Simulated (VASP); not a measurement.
A run of VASP 6.6.1 is set up as follows.

Contents of INCAR:

```
SYSTEM = Ni
PREC     = Accurate       ! precision mode
ENCUT    = 600            ! plane-wave cutoff, eV
EDIFF    = 1E-6           ! SCF threshold, eV
ISMEAR   = -1             ! smearing method
SIGMA    = 0.1            ! smearing width, eV
LREAL    = .False.        ! projectors in reciprocal space
LASPH    = .True.         ! aspherical terms in the spheres
NELM     = 200            ! most SCF steps
ALGO     = Normal         ! electronic algorithm
ISIF     = 2              ! what is computed and relaxed
LWAVE    = .False.        ! write WAVECAR
LCHARG   = .False.        ! write CHGCAR
ISPIN    = 2              ! spin polarisation
MAGMOM   = 2              ! initial moments
LORBIT   = 11             ! projections on sites
LMAXMIX  = 4              ! l up to which the mixer works
GGA      = PE             ! functional
NBANDS   = 15             ! bands
GGA_COMPAT= .False.
```

The input KPOINTS:

```
regular mesh
0
Gamma
  12 12 12
  0 0 0
```

Contents of POSCAR:

```
Ni
1.0
    0.0000000000      1.7777000000      1.7777000000
    1.7777000000      0.0000000000      1.7777000000
    1.7777000000      1.7777000000      0.0000000000
Ni
1
Direct
    0.0000000000      0.0000000000      0.0000000000
```

Potentials or basis: VASP PAW PBE potentials, release 64 (Ni).

The run is started by

```sh
$ cat potpaw_PBE.64/Ni/POTCAR > POTCAR
$ mpirun -np 1 vasp_std > vasp.out
```

**Question.** Predict the net moment.

**Answer.** 0.65 μB per cell.

**Question.** What does it give for the site moments?

**Answer.** Ni +0.66 μB.

**Question.** What does it give for the pressure?

**Answer.** -5.3 GPa.

Caveat: the cell stands under tension.

The PBE single point behind this took 22 s on one MPI rank of Intel Xeon 8481C. The host was shared with other jobs, which can slow a run.
